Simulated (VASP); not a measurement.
# C: single point with PBE+D3(BJ)

Crystal: C.

```xyz
2
Lattice="0.0000 2.1622 3.4426 1.2490 0.0000 3.4426 1.2490 2.1622 0.0000" Properties=species:S:1:pos:R:3 pbc="T T T"
C     1.2490    0.7209    3.4426
C     1.2490    3.6035    3.4426
```

| Quantity | Value |
| --- | --- |
| Program | VASP 6.6.1 |
| Task | single point |
| Functional | PBE |
| Dispersion | D3(BJ) |
| Potentials or basis | VASP PAW PBE potentials, release 64 (C) |
| Cutoff | 520 eV |
| k mesh | 18 × 18 × 18 |
| Occupations | gaussian, width 0.03 eV |
| Spin | no spin polarisation |
| Dipole correction | no |
| Further INCAR settings | ALGO = Normal; EDIFF = 1e-07; NBANDS = 11 |

| Item | Value |
| --- | --- |
| Pressure | -10.1 GPa |
| Largest force | 0.003 eV/Å |
| Dispersion energy per atom | -0.150 eV |

Forces on the atoms (eV/Å):
```
C    0.000 -0.003  0.000
C    0.000  0.003  0.000
```

Stress tensor (GPa, compression positive):
```
-15.00   0.00   0.00
  0.00 -14.96   0.00
  0.00   0.00  -0.37
```

Wall time 3.5 min on 1 thread of Intel(R) Xeon(R) Platinum 8259CL CPU @ 2.50GHz (Skylake/Cascade Lake), on a shared host, peak memory 0.27 GiB.

Caveat: the stress differs along the axes, from -15 to -0 GPa.
